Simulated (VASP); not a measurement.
Set up this calculation in VASP 6.6.1, as the native input.

* Task: relaxation of cell and atoms
* Functional: PBEsol
* Potentials or basis: VASP PAW PBE potentials, release 64 (Ti_sv)
* Cutoff: 500 eV
* k mesh: 6 × 6 × 6
* Occupations: fermi-dirac, width 0.1 eV
* Spin: no spin polarisation
* Dipole correction: no
* Further INCAR settings: ALGO = Normal; EDIFF = 1e-07; IBRION = 2; EDIFFG = -0.03; NSW = 80; ISIF = 3

The structure of Ti lies in POSCAR:

```
Ti
1.0
    4.1300000000      0.0000000000      0.0000000000
    0.0000000000      4.1300000000      0.0000000000
    0.0000000000      0.0000000000      4.1300000000
Ti
4
Direct
    0.0000000000      0.0000000000      0.0000000000
    0.0000000000      0.5000000000      0.5000000000
    0.5000000000      0.0000000000      0.5000000000
    0.5000000000      0.5000000000      0.0000000000
```

This isn't the form of Ti at room conditions, which is hcp.

These files were run (other wordings do the same):

INCAR

```
SYSTEM = Ti
ALGO = Normal
EDIFF = 1E-7
EDIFFG = -0.03
ENCUT = 500
GGA = PS
GGA_COMPAT = .False.
IBRION = 2
ISIF = 3
ISMEAR = -1
LASPH = .True.
LCHARG = .False.
LREAL = .False.
LWAVE = .False.
NELM = 120
NELMIN = 4
NSW = 80
PREC = Accurate
SIGMA = 0.1
```

KPOINTS

```
k-points
0
Gamma
  6 6 6
  0 0 0
```

Potentials or basis: VASP PAW PBE potentials, release 64 (Ti_sv).

The run is started by

```sh
$ cat potpaw_PBE.64/Ti_sv/POTCAR > POTCAR
$ mpirun -np 1 vasp_std > vasp.out
```

Results of the run:

```yaml
Relaxed_volume: 16.67 Å³/atom
Relaxed_cell: a = 4.055 Å, b = 4.055 Å, c = 4.055 Å, α = 90.00°, β = 90.00°, γ = 90.00°
Space_group_after_relaxing_to_0.1_Å: Fm-3m (No. 225)
Energy_gained_by_relaxing: 17.4 meV/atom
Ionic_steps: 3
Pressure_after_relaxing: 0.0 GPa
```

Caveat: the highest band is partly filled, so the run has too few bands; the PAW data sets were made with another functional, which shifts forces and pressure a little.

It took 2.3 min on 1 thread of Intel Xeon 8481C (shared host), peak memory 0.18 GiB.
